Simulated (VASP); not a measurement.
# Mo (Im-3m) in VASP: notebook, part 2 of 2

VASP 6.6.1. The steps go on from the part before.

### Step 3. Single point, LDA

Input file INCAR:

```
ALGO     = Normal         # electronic algorithm
EDIFF    = 1E-6           # SCF threshold, eV
ENCUT    = 500            # plane-wave cutoff, eV
GGA_COMPAT= False        
ISIF     = 2              # what is computed and relaxed
ISMEAR   = 0              # smearing method
LASPH    = True           # aspherical terms in the spheres
LCHARG   = False          # write CHGCAR
LREAL    = False          # projectors in reciprocal space
LWAVE    = False          # write WAVECAR
NBANDS   = 13             # bands
NELM     = 120            # most SCF steps
PREC     = Accurate       # precision mode
SIGMA    = 0.1            # smearing width, eV
```

Input file KPOINTS:

```
k-points
0
Gamma
  8 8 8
```

Input file POSCAR:

```
Mo
1.0
   -1.5561832943      1.5561832943      1.5561832943
    1.5561832943     -1.5561832943      1.5561832943
    1.5561832943      1.5561832943     -1.5561832943
Mo
1
Direct
    0.0000000000      0.0000000000      0.0000000000
```

Potentials or basis: VASP PAW LDA potentials, release 64 (Mo_sv).

Command:

```
$ cat potpaw_LDA.64/Mo_sv/POTCAR > POTCAR
$ mpirun -np 1 vasp_std > vasp.out
```

OUTCAR:

```text
EDIFF = 1E-6
   ENCUT = 500
   ISIF = 2
   ISMEAR = 0
   LASPH = True
   LREAL = False
   NELM = 120
   PREC = Accurate

 ion  position               nearest neighbor table
   1  0.000  0.000  0.000-

  LATTYP: Found a body centered cubic cell.
 ALAT       =     3.1123665886

  Lattice vectors:

 A1 = (  -1.5561832943,   1.5561832943,   1.5561832943)
 A2 = (   1.5561832943,  -1.5561832943,   1.5561832943)
 A3 = (   1.5561832943,   1.5561832943,  -1.5561832943)

Analysis of symmetry for initial positions (statically):
=====================================================================
 Subroutine PRICEL returns:
 Original cell was already a primitive cell.

 Routine SETGRP: Setting up the symmetry group for a
 body centered cubic supercell.

 Subroutine GETGRP returns: Found 48 space group operations
 (whereof 48 operations were pure point group operations)
 out of a pool of 48 trial point group operations.

The static configuration has the point symmetry O_h .

Analysis of symmetry for dynamics (positions and initial velocities):
=====================================================================
 Subroutine PRICEL returns:
 Original cell was already a primitive cell.

 Routine SETGRP: Setting up the symmetry group for a
 body centered cubic supercell.

 Subroutine GETGRP returns: Found 48 space group operations
 (whereof 48 operations were pure point group operations)
 out of a pool of 48 trial point group operations.

The dynamic configuration has the point symmetry O_h .

 Subroutine INISYM returns: Found 48 space group operations
 (whereof 48 operations are pure point group operations),
 and found     1 'primitive' translations

----------------------------------------------------------------------------------------

                                     Primitive cell

  volume of cell :      15.0745

  direct lattice vectors                    reciprocal lattice vectors
    -1.556183294  1.556183294  1.556183294     0.000000000  0.321298912  0.321298912
     1.556183294 -1.556183294  1.556183294     0.321298912  0.000000000  0.321298912
     1.556183294  1.556183294 -1.556183294     0.321298912  0.321298912  0.000000000

  length of vectors
     2.695388532  2.695388532  2.695388532     0.454385280  0.454385280  0.454385280

  position of ions in fractional coordinates (direct lattice)
     0.000000000  0.000000000  0.000000000

  ion indices of the primitive-cell ions
   primitive index   ion index
                 1           1

----------------------------------------------------------------------------------------

 KPOINTS: k-points

Automatic generation of k-mesh.
 Grid dimensions read from file:
 generate k-points for:    8    8    8

 Generating k-lattice:

  Cartesian coordinates                     Fractional coordinates (reciprocal lattice)
     0.000000000  0.040162364  0.040162364     0.125000000  0.000000000  0.000000000
     0.040162364  0.000000000  0.040162364     0.000000000  0.125000000  0.000000000
     0.040162364  0.040162364  0.000000000     0.000000000  0.000000000  0.125000000

  Length of vectors
     0.056798160  0.056798160  0.056798160

  Shift w.r.t. Gamma in fractional coordinates (k-lattice)
     0.000000000  0.000000000  0.000000000

 Subroutine IBZKPT returns following result:
 ===========================================

 Found     29 irreducible k-points:

 Following reciprocal coordinates:
            Coordinates               Weight
  0.000000  0.000000  0.000000      1.000000
  0.125000  0.000000  0.000000     12.000000
  0.250000  0.000000  0.000000     12.000000
  0.375000  0.000000  0.000000     12.000000
  0.500000  0.000000  0.000000      6.000000
  0.125000  0.125000  0.000000     24.000000
[... 16 lines left out ...]
 -0.250000  0.250000  0.250000      6.000000
 -0.375000  0.375000  0.250000     24.000000
 [... further k-points ...]
   k-points           NKPTS =     29   k-points in BZ     NKDIM =     29   number of bands    NBANDS=     13
   number of dos      NEDOS =    301   number of ions     NIONS =      1
   total plane-waves  NPLWV =   8000
   dimension x,y,z NGX =    20 NGY =   20 NGZ =   20
   dimension x,y,z NGXF=    40 NGYF=   40 NGZF=   40
   ions per type =               1
   NGX,Y,Z   is equivalent  to a cutoff of  12.34, 12.34, 12.34 a.u.
   NGXF,Y,Z  is equivalent  to a cutoff of  24.67, 24.67, 24.67 a.u.
 SYSTEM =  unknown system
   PREC   = accura    normal or accurate (medium, high low for compatibility)
   ISTART =      0    job   : 0-new  1-cont  2-samecut
   ICHARG =      2    charge: 1-file 2-atom 10-const
   ISPIN  =      1    spin polarized calculation?
   LNONCOLLINEAR =      F non collinear calculations
   LSORBIT =      F    spin-orbit coupling
   LASPH  =      T    aspherical Exc in radial PAW
   ENCUT  =  500.0 eV  36.75 Ry    6.06 a.u.   4.91  4.91  4.91*2*pi/ulx,y,z
   NELM   =    120;   NELMIN=  2; NELMDL= -5     # of ELM steps
   EDIFF  = 0.1E-05   stopping-criterion for ELM
   LREAL  =      F    real-space projection
   EDIFFG = 0.1E-04   stopping-criterion for IOM
   NSW    =      0    number of steps for IOM
   IBRION =     -1    ionic relax: 0-MD 1-quasi-New 2-CG
   NFREE  =      0    steps in history (QN), initial steepest desc. (CG)
   ISIF   =      2    stress and relaxation
   ISYM   =      2    0-nonsym 1-usesym 2-fastsym
   POTIM  = 0.5000    time-step for ionic-motion
   TEBEG  =    0.0;   TEEND  =   0.0 temperature during run
   PSTRESS=    0.0 pullay stress
   NELECT =      14.0000    total number of electrons
   NUPDOWN=      -1.0000    fix difference up-down
   EMIN   =  10.00;   EMAX   =-10.00  energy-range for DOS
   EFERMI =   0.00;   METHOD = LEGACY
   ISMEAR =     0;   SIGMA  =   0.10  broadening in eV -4-tet -1-fermi 0-gaus
   EFERMI_NEDOS =   21; number of points for ismear=-14 and -15
   IALGO  =     38    algorithm
   IMIX   =      4    mixing-type and parameters
     AMIX     =   0.40;   BMIX     =  1.00
     AMIX_MAG =   1.60;   BMIX_MAG =  1.00
  volume/ion in A,a.u.               =      15.07       101.73
  Fermi-wavevector in a.u.,A,eV,Ry     =   1.597240  3.018345 34.710839  2.551175
  Thomas-Fermi vector in A             =   2.694877
   LORBIT       =      0    0 simple, 1 ext, 2 COOP (PROOUT), +10 PAW based schemes
   GGA     = CA    functional components
   LHFCALC =     F    Hartree Fock is set to
   AEXX    =    0.0000 exact exchange contribution
   IVDW    =     0    specifies the selected vdW correction
   LEPSILON=     F    determine dielectric tensor
   LRPA    =     F    only Hartree local field effects (RPA)
 non-spin polarized calculation
 Gauss-broadening in eV      SIGMA  =   0.10
  energy-cutoff  :      500.00
  volume of cell :       15.07
 maximum number of plane-waves:       392
   NGX =  9   NGY =  9   NGZ =  9

 number of electron      13.9999996 magnetization

 Free energy of the ion-electron system (eV)
  ---------------------------------------------------
  ext. energy  EPLUGINS =         0.00000000
  ---------------------------------------------------
  free energy    TOTEN  =       -12.10704743 eV

  energy without entropy =      -12.10147543  energy(sigma->0) =      -12.10426143

 E-fermi :  12.9571     XC(G=0): -13.8071

 val. band max:       12.8916955748   @ k =   0.3750   0.1250   0.0000
 cond. band min:      13.0735445359   @ k =  -0.1250   0.1250   0.1250
 fundamental gap:      0.1818489611
 Fermi energy:        12.9571219760

 k-point     1 :       0.0000    0.0000    0.0000
  band No.  band energies     occupation
      1     -47.8797      2.00000
      2     -21.2302      2.00000
      3     -21.2302      2.00000
      4     -21.2302      2.00000
      5       5.7205      2.00000
      6      11.6171      2.00000
      7      11.6171      2.00000
      8      11.6171      2.00000
      9      14.7555      0.00000
     10      14.7555      0.00000
     11      27.9378      0.00000
     12      27.9378      0.00000
     13      27.9378      0.00000
[... 353 lines left out ...]
 k-point    24 :      -0.3750    0.3750    0.2500
  band No.  band energies     occupation
      1     -47.4970      2.00000
      2     -22.4132      2.00000
      3     -21.9584      2.00000
      4     -21.8161      2.00000
      5       8.9131      2.00000
      6       9.5453      2.00000
      7      12.4002      2.00000
      8      13.2751      0.00001
      9      16.1091      0.00000
     10      18.3185      0.00000
     11      27.3430      0.00000
     12      29.4354      0.00000
     13      30.4059      0.00000

 [... further k-points ...]

------------------------ aborting loop because EDIFF is reached ----------------------------------------

  FORCE on cell =-STRESS in cart. coord.  units (eV):
  Direction    XX          YY          ZZ          XY          YZ          ZX
  --------------------------------------------------------------------------------------
  -------------------------------------------------------------------------------------
  Total        0.1201900      0.1201900      0.1201900      0.0000000      0.0000000     -0.0000000
  in kB       12.7742912     12.7742912     12.7742912      0.0000000      0.0000000     -0.0000000
  external PRESSURE =      12.7742912 kB  Pullay stress =       0.0000000 kB

 VOLUME and BASIS-vectors are now :
 -----------------------------------------------------------------------------
  energy-cutoff  :      500.00
  volume of cell :       15.07
      direct lattice vectors                 reciprocal lattice vectors
    -1.556183294  1.556183294  1.556183294     0.000000000  0.321298912  0.321298912
     1.556183294 -1.556183294  1.556183294     0.321298912  0.000000000  0.321298912
     1.556183294  1.556183294 -1.556183294     0.321298912  0.321298912  0.000000000

 POSITION                                       TOTAL-FORCE (eV/Angst)
 -----------------------------------------------------------------------------------
      0.00000      0.00000      0.00000        -0.000000      0.000000     -0.000000
 -----------------------------------------------------------------------------------
    total drift:                                0.000000     -0.000000      0.000000

  FREE ENERGIE OF THE ION-ELECTRON SYSTEM (eV)
  ---------------------------------------------------
  free  energy   TOTEN  =       -12.1070474279 eV

  energy  without entropy=      -12.1014754274  energy(sigma->0) =      -12.10426143
```

Run time: 3.8 s. Hardware: 1 thread of Intel Xeon 8481C, shared host; peak memory 0.12 GiB.

Results:

* Free energy: -12.1070 eV
* Pressure: 1.3 GPa
* Band gap on the k mesh: zero (bands 7 and 8 overlap by 5.67 eV)

Levels at points of the mesh, in eV from the Fermi level:
| k point | band 3 | band 4 | band 5 | band 6 | band 7 | band 8 | band 9 | band 10 | band 11 | band 12 |
| --- | --- | --- | --- | --- | --- | --- | --- | --- | --- | --- |
| (0.00, 0.00, 0.00) | -34.19 | -34.19 | -7.24 | -1.34 | -1.34 | -1.34 | 1.80 | 1.80 | 14.98 | 14.98 |
| (0.50, 0.00, 0.00) | -34.69 | -34.20 | -5.45 | -3.48 | 1.86 | 1.93 | 2.51 | 5.15 | 12.14 | 12.31 |
| (0.50, 0.50, 0.50) | -35.28 | -35.28 | -5.65 | -5.65 | 4.33 | 4.33 | 4.33 | 9.44 | 9.44 | 9.44 |

### Step 4. Relaxation of cell and atoms, LDA

Input file INCAR:

```
PREC = Accurate
ENCUT = 500
EDIFF = 1E-7
ISMEAR = 0
SIGMA = 0.1
LREAL = F
LASPH = T
NELM = 120
ALGO = Normal
ISIF = 3
LWAVE = F
LCHARG = F
GGA = CA
IBRION = 2
NSW = 100
EDIFFG = -0.002
GGA_COMPAT = F
NELMIN = 4
```

Input file KPOINTS:

```
Automatic mesh
0
Gamma
  14 14 14
```

POSCAR is that of step 3.

Potentials or basis: VASP PAW LDA potentials, release 64 (Mo_sv).

Command:

```
$ cat potpaw_LDA.64/Mo_sv/POTCAR > POTCAR
$ mpirun -np 1 vasp_std > vasp.out
```

OUTCAR:

```text
PREC = Accurate
   ENCUT = 500
   EDIFF = 1E-7
   ISMEAR = 0
   LREAL = F
   LASPH = T
   NELM = 120
   ISIF = 3
   GGA = CA
   IBRION = 2
   NSW = 100
   EDIFFG = -0.002
   NELMIN = 4

 ion  position               nearest neighbor table
   1  0.000  0.000  0.000-

  LATTYP: Found a body centered cubic cell.
 ALAT       =     3.1123665886

  Lattice vectors:

 A1 = (  -1.5561832943,   1.5561832943,   1.5561832943)
 A2 = (   1.5561832943,  -1.5561832943,   1.5561832943)
 A3 = (   1.5561832943,   1.5561832943,  -1.5561832943)

Analysis of symmetry for initial positions (statically):
=====================================================================
 Subroutine PRICEL returns:
 Original cell was already a primitive cell.

[... 251 lines left out ...]
 cond. band min:      13.0157962558   @ k =  -0.1429   0.2143   0.0714
 fundamental gap:      0.0295761012
 Fermi energy:        13.0149528747

 k-point     1 :       0.0000    0.0000    0.0000
  band No.  band energies     occupation
      1     -47.9859      2.00000
      2     -21.3500      2.00000
      3     -21.3500      2.00000
      4     -21.3500      2.00000
      5       5.6467      2.00000
      6      11.5260      2.00000
      7      11.5260      2.00000
      8      11.5260      2.00000
      9      14.6467      0.00000
     10      14.6467      0.00000
     11      27.8413      0.00000
[... 309 lines left out ...]
 k-point    24 :       0.3571    0.2857    0.0000
  band No.  band energies     occupation
      1     -47.6422      2.00000
      2     -22.5531      2.00000
      3     -22.3134      2.00000
      4     -21.5460      2.00000
      5       8.9370      2.00000
      6      10.2131      2.00000
      7      11.0148      2.00000
      8      14.9124      0.00000
      9      15.4344      0.00000
     10      22.7359      0.00000
     11      23.4262      0.00000

 [... further k-points ...]
[... 5 lines left out ...]
  --------------------------------------------------------------------------------------
  -------------------------------------------------------------------------------------
  Total       -0.0006819     -0.0006819     -0.0006819      0.0000000     -0.0000000      0.0000000
  in kB       -0.0720782     -0.0720782     -0.0720782      0.0000000     -0.0000000      0.0000000
  external PRESSURE =      -0.0720782 kB  Pullay stress =       0.0000000 kB
[... 16 lines left out ...]
  FREE ENERGIE OF THE ION-ELECTRON SYSTEM (eV)
  ---------------------------------------------------
  free  energy   TOTEN  =       -12.1165344392 eV

  energy  without entropy=      -12.1098346411  energy(sigma->0) =      -12.11318454

 reached required accuracy - stopping structural energy minimisation
```

OSZICAR:

```text
N       E                     dE             d eps       ncg     rms          rms(c)
DAV:   1     0.964716710219E+02    0.96472E+02   -0.79881E+03  2288   0.128E+03
DAV:   2    -0.114979129444E+02   -0.10797E+03   -0.10446E+03  2417   0.355E+02
[... 20 lines left out ...]
DAV:   1    -0.121635237432E+02   -0.50517E-01   -0.11776E+00  2378   0.159E+01    0.273E+00
DAV:   2    -0.121190368369E+02    0.44487E-01   -0.95133E-02  2369   0.415E+00    0.388E-01
DAV:   3    -0.121160677322E+02    0.29691E-02   -0.13400E-02  2480   0.151E+00    0.438E-01
DAV:   4    -0.121165303462E+02   -0.46261E-03   -0.23961E-04  2366   0.178E-01    0.337E-02
DAV:   5    -0.121165347453E+02   -0.43991E-05   -0.32653E-05  2570   0.758E-02    0.413E-03
DAV:   6    -0.121165344376E+02    0.30767E-06   -0.46514E-07  2423   0.863E-03    0.414E-04
DAV:   7    -0.121165344392E+02   -0.15796E-08   -0.16414E-08  1279   0.183E-03
   3 F= -.12116534E+02 E0= -.12113185E+02  d E =-.408688E-03
```

Run time: 18 s. Hardware: 1 thread of Intel Xeon 8481C, shared host; peak memory 0.13 GiB.

Results:

```
Free energy                           : -12.1165 eV
Relaxed volume                        : 15.16 Å³/atom
Relaxed cell                          : a = 2.700 Å, b = 2.700 Å, c = 2.700 Å, α = 109.47°, β = 109.47°, γ = 109.47°
Space group after relaxing (to 0.1 Å) : Im-3m (No. 229)
Energy gained by relaxing             : 0.4 meV/atom
Ionic steps                           : 3
Pressure after relaxing               : 0.0 GPa
Band gap on the k mesh                : zero (bands 7 and 8 overlap by 5.62 eV)
```

Step by step:
| step | energy change (eV) | largest force (eV/Å) | pressure (GPa) | volume (Å³) |
| --- | --- | --- | --- | --- |
| 1 | 0.0000 | 0.0000 | 1.59 | 15.07 |
| 2 | 0.0031 | 0.0000 | -4.52 | 15.40 |
| 3 | -0.0004 | 0.0000 | -0.01 | 15.16 |

Final structure:
```cif
data_structure
_symmetry_space_group_name_H-M 'P 1'
_symmetry_Int_Tables_number 1
_cell_length_a 2.7003
_cell_length_b 2.7003
_cell_length_c 2.7003
_cell_angle_alpha 109.471
_cell_angle_beta 109.471
_cell_angle_gamma 109.471
_cell_volume 15.16
loop_
_atom_site_label
_atom_site_type_symbol
_atom_site_fract_x
_atom_site_fract_y
_atom_site_fract_z
_atom_site_occupancy
Mo1 Mo 0.00000 0.00000 0.00000 1
```

### Step 5. The runs side by side

```tsv
task	cell	k mesh	smearing	gap on the mesh (eV)	pressure (GPa)	relaxed volume (Å³/atom)
relaxation of cell and atoms	relaxed from a = 2.697 Å, angles 109.5°, 1 atom	16 × 16 × 16	fermi-dirac 0.15 eV	none	0.0	15.12
single point	a = 2.695 Å, angles 109.5°, 1 atom	8 × 8 × 8	gaussian 0.1 eV	none	1.3	-
relaxation of cell and atoms	relaxed from a = 2.695 Å, angles 109.5°, 1 atom	14 × 14 × 14	gaussian 0.1 eV	none	0.0	15.16
```

Alike in all rows: level LDA; potentials or basis VASP PAW LDA potentials, release 64 (Mo_sv); no spin polarisation; cutoff (eV) 500.

Total energies depend on the potentials used, so only differences within one code and one set of settings carry meaning.

The gap in the log of VASP goes by the Fermi energy; the results here count the filled bands.